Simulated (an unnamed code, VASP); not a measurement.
# ZnO in VASP and in the unnamed code

```
Zn O
1.0
     3.27185    0.00000    0.00000
    -1.63593    2.83351    0.00000
     0.00000    0.00000   17.50000
Zn O
2 2
Direct
  0.33333 0.66667 0.25714
  0.00000 0.00000 0.56000
  0.66667 0.33333 0.25714
  0.33333 0.66667 0.56000
```

Alike in both runs: task single point; functional PBE; dispersion D3(BJ); k mesh 9 × 9 × 1; occupations gaussian, width 0.05 eV; no spin polarisation.

|  | VASP | unnamed code |
| --- | --- | --- |
| version | VASP 6.6.1 | unnamed code |
| potentials or method | VASP PAW PBE potentials, release 64 (Zn, O), cutoff 520 eV | scalar-relativistic, plane waves, PAW |
| valence electrons in the cell | 36 | 36 |

The unnamed code gave:

* gap on the k mesh at the Fermi level (eV): 1.48
* least direct gap on the mesh (eV): 1.48
* rms of the force components (eV/Å): 0.011

Question: What did VASP give for the same quantities?

Answer: gap on the k mesh at the Fermi level (eV): 1.49; least direct gap on the mesh (eV): 1.49; rms of the force components (eV/Å): 0.011.

Cost of the runs:

- unnamed code: 3.7 s of wall time on 1 thread of an AMD EPYC 7R43 (Zen 3), started by `dft run input.yaml --threads 1 --pin off --max-ram 3072MiB --backend cpu --events-out ev --progress --plain --runs-dir out`.

Each time is that of a single run on a shared host, so it is rough. A time includes anything else that the run computed. The unnamed code was a development build. These times show the scale of the cost.
